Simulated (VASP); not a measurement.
TiW16Se32Cl4, 53 atoms in the cell. The cell holds a slab with vacuum, 53 atoms: a = 13.128 Å, b = 13.128 Å, c = 18.840 Å, α = 90.00°, β = 90.00°, γ = 120.00°. 

```yaml
Program: VASP 6.6.1
Task: single point
Functional: RPBE
Potentials_or_basis: VASP PAW PBE potentials, release 64 (W_sv, Se, Ti_sv, Cl)
Cutoff: 400 eV
k_mesh: 1 × 1 × 1
Occupations: gaussian, width 0.03 eV
Spin: no spin polarisation
Dipole_correction: no
Further_INCAR_settings: LREAL = Auto; ALGO = Normal; EDIFF = 1e-06; NBANDS = 260; NELMDL = -8
```

Potentials or basis: VASP PAW PBE potentials, release 64 (W_sv, Se, Ti_sv, Cl).

Launch:

```bash
$ cat potpaw_PBE.64/W_sv/POTCAR potpaw_PBE.64/Se/POTCAR potpaw_PBE.64/Ti_sv/POTCAR potpaw_PBE.64/Cl/POTCAR > POTCAR
$ mpirun -np 1 vasp_gam > vasp.out
```

Hardware: 1 thread of Intel(R) Xeon(R) Platinum 8488C (Sapphire Rapids), with other jobs on the host.

Task: How long does it take, and how much memory?

Result: Wall time 46 min on 1 thread of Intel(R) Xeon(R) Platinum 8488C (Sapphire Rapids), on a shared host, peak memory 1.7 GiB. Counts: scf iterations 33, k points 1.
